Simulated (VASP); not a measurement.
Wanted: the native input for a VASP 6.6.1 run.

| Quantity | Value |
| --- | --- |
| Task | single point |
| Functional | PBE |
| Potentials or basis | VASP PAW PBE potentials, release 64 (Tl_d, Fe) |
| Cutoff | 600 eV |
| k mesh | 10 × 10 × 10 |
| Occupations | fermi-dirac, width 0.1 eV |
| Spin | no spin polarisation |
| Dipole correction | no |
| Further INCAR settings | ALGO = Normal; EDIFF = 1e-06; NBANDS = 18 |

The structure of TlFe lies in POSCAR:

```
TlFe
1.0
    0.0000000000      2.7975240000      2.7975240000
    2.7975240000      0.0000000000      2.7975240000
    2.7975240000      2.7975240000      0.0000000000
Tl Fe
1 1
Direct
    0.0000000000      0.0000000000      0.0000000000
    0.5000000000      0.5000000000      0.5000000000
```

One way to write it, as run:

INCAR

```
SYSTEM = TlFe
PREC = Accurate ; ENCUT = 600
EDIFF = 1E-6 ; ISMEAR = -1
SIGMA = 0.1 ; LREAL = .FALSE.
LASPH = .TRUE. ; NELM = 120
ALGO = Normal ; ISIF = 2
LWAVE = .FALSE. ; LCHARG = .FALSE.
GGA = PE ; NBANDS = 18
GGA_COMPAT = .FALSE.
```

KPOINTS

```
Automatic mesh
0
G
  10 10 10
  0 0 0
```

Potentials or basis: VASP PAW PBE potentials, release 64 (Tl_d, Fe).

Launch:

```sh
$ cat potpaw_PBE.64/Tl_d/POTCAR potpaw_PBE.64/Fe/POTCAR > POTCAR
$ mpirun -np 1 vasp_std > vasp.out
```

It gave:

The pressure is -9.1 GPa and the band gap on the k mesh is zero (an odd number of electrons rules out a gap without spin polarisation).

Caveat: the cell stands under tension; spin-orbit coupling is left out, which moves the levels of the heavy elements; the run has no spin polarisation.

Run time: 30 s on 1 thread of Intel(R) Xeon(R) Processor (Emerald Rapids) (shared host), peak memory 0.21 GiB.
